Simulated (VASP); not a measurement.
Input of a VASP 6.6.1 run:

INCAR

```
ALGO = Normal
DIPOL = 0.5 0.5 0.500
EDIFF = 1E-6
ENCUT = 520
GGA = PE
IDIPOL = 3
ISIF = 2
ISMEAR = -1
LASPH = T
LCHARG = T
LDIPOL = T
LELF = T
LREAL = F
LVACPOTAV = T
LVHAR = T
LWAVE = F
NBANDS = 28
NELM = 80
PREC = Accurate
SIGMA = 0.1
```

File KPOINTS:

```
k-points
0
Gamma
  13 13 1
```

The input POSCAR:

```
W
1.0
    2.7570193921      0.0000000000      0.0000000000
   -0.9190064640      2.5993428107      0.0000000000
    0.0000000000      0.0000000000     20.5022000000
W
3
Direct
    0.0000000000      0.0000000000      0.3935330048
    0.5000000000      0.5000000000      0.4999999982
    0.0000000000      0.0000000000      0.6064669970
```

Potentials or basis: VASP PAW PBE potentials, release 64 (W_sv).

Launch:

```console
$ cat potpaw_PBE.64/W_sv/POTCAR > POTCAR
$ mpirun -np 1 vasp_std > vasp.out
```

Task: Predict the largest force.

Result: 0.033 eV/Å.

Task: Estimate the band gap on the k mesh.

Result: Zero (bands 21 and 22 overlap by 1.78 eV).

Forces in eV/Å, atoms in the order of the input:
```
W    0.000  0.000 -0.033
W    0.000  0.000  0.000
W    0.000  0.000  0.033
```

Caveat: spin-orbit coupling is left out, which moves the levels of the heavy elements.

The PBE single point behind this (3 atoms in its input) took 2.9 min on one MPI rank of Intel Xeon 6975P-C (Granite Rapids). The host was shared, so the time is rough.
